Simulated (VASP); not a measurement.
A run of VASP 6.6.1:

INCAR

```
  PREC = Accurate
  ENCUT = 520
  EDIFF = 1E-6
  ISMEAR = -1
  SIGMA = 0.1551
  LREAL = Auto
  LASPH = T
  NELM = 100
  ALGO = Normal
  ISIF = 2
  LWAVE = F
  LCHARG = T
  GGA = PS
  LELF = T
  LVHAR = T
  NBANDS = 74
```

KPOINTS

```
Automatic mesh
0
Gamma
  2 2 2
  0.5 0.5 0.5
```

File POSCAR:

```
AuO2F
1.0
    7.0657700351      0.0000000000      0.0000000000
    3.5328850176     -4.3574520247     -4.4345959309
    3.5328850176      4.3574520247     -4.4345959309
Au O F
4 8 4
Direct
    1.0063415732      0.7627959787      0.6918910098
    0.4882967978      0.2558693812      0.2679424917
    0.2678168247     -0.0358293429      0.0298053442
    0.7463929698      0.5154826537      0.5091495949
    0.4931008799      0.5411547180      0.2686507425
   -0.0270270429     -0.0354479302      0.8591333475
    0.9394236492      0.0326747635      0.3133612732
    0.4448580646      0.4414218983      0.7517573862
    0.7832539676      1.0237873124      0.2554557322
    0.3182539583      0.4479307070      0.6689153546
    0.6776403107      0.5709102557      0.2399755738
    0.1327074050      1.0322605622      0.8131767961
    0.5827890287      0.9922716287      0.7333859327
    0.1566975203      0.4379166505      0.2845306818
    0.9151378297      0.5447584134      0.6634341893
    0.4538886204     -0.0035735942      0.1876909327
```

Potentials or basis: VASP PAW PBE potentials, release 64 (Au, O, F).

Launch:

```bash
$ cat potpaw_PBE.64/Au/POTCAR potpaw_PBE.64/O/POTCAR potpaw_PBE.64/F/POTCAR > POTCAR
$ mpirun -np 1 vasp_std > vasp.out
```

Hardware: 1 thread of Intel(R) Xeon(R) 6975P-C (Granite Rapids), on a shared host.

Q: How long does it take, and how much memory?

A: It took 4 min on 1 thread of Intel(R) Xeon(R) 6975P-C (Granite Rapids) (shared host), peak memory 0.43 GiB. Counts: scf iterations 20, k points 8.
